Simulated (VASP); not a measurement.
P:

```
P
1.0
    -1.72807    1.72807    4.27641
     1.72807   -1.72807    4.27641
     1.72807    1.72807   -4.27641
P
3
Direct
  0.37990 0.37990 0.00000
  0.75000 0.25000 0.50000
  0.62010 0.62010 0.00000
```

The cell was generated, and may not be a known phase.

```yaml
Program: VASP 6.6.1
Task: relaxation of cell and atoms
Functional: PBE
Potentials_or_basis: VASP PAW PBE potentials, release 64 (P)
Cutoff: 600 eV
k_mesh: 8 × 8 × 8
Occupations: gaussian, width 0.1 eV
Spin: no spin polarisation
```

At the start: pressure 23.6 GPa; volume 17.03 Å³/atom.

Task: Where does the relaxation end?

Result: Over 45 steps the energy falls by 625.9 meV/atom and the volume is 23.08 Å³/atom (+35.5 %); space group I-4m2 (No. 119, to 0.1 Å) before and after.

The path:
```csv
step,energy change (eV),largest force (eV/Å),pressure (GPa),volume (Å³)
1,0.0000,1.2422,23.59,51.08
3,-0.9676,0.0850,0.27,66.74
5,-0.9686,0.0073,0.01,67.20
7,-0.9690,0.0346,0.07,67.16
9,-0.9738,0.0805,0.09,67.13
11,-1.0054,0.3800,-0.26,66.84
13,-1.0793,1.1266,-1.95,66.06
15,-1.0793,1.0980,-1.90,66.10
17,-1.0796,1.1120,-1.94,66.09
19,-1.0800,1.1690,-2.16,66.05
21,-1.0804,1.1521,-2.11,66.06
23,-1.0834,1.1409,-2.11,66.01
25,-1.0956,1.0993,-2.16,65.83
27,-1.1412,0.9718,-2.33,65.11
29,-1.2780,0.8903,-2.23,62.12
31,-0.8222,0.0389,15.32,49.29
33,-1.4217,1.0680,2.50,56.15
35,-1.7285,0.1308,4.64,59.49
37,-1.7390,0.6975,6.68,60.50
39,-1.8632,0.2866,1.19,67.43
41,-1.8699,0.1490,-0.23,70.06
43,-1.8767,0.1135,-0.43,69.67
45,-1.8776,0.0386,0.07,69.24
```

Final structure:
```
CELL_PARAMETERS angstrom
-1.60083 1.60083 6.75461
1.60083 -1.60083 6.75461
1.60083 1.60083 -6.75461
ATOMIC_POSITIONS crystal
P 0.36016 0.36016 0.00000
P 0.75000 0.25000 0.50000
P 0.63984 0.63984 0.00000
```

Caveat: the volume moved by over 15 % at a fixed basis, so the end points are rough; an odd number of electrons without spin polarisation forces a metal; a magnetic or distorted state may lie lower.

Time and hardware: the PBE cell relaxation behind this (3 atoms in its input) took 10 min of wall time on one MPI rank of Intel Xeon 6975P-C (Granite Rapids). Command: `mpirun -np 1 vasp_std > vasp.out`. The host was shared with other jobs, which can slow a run.
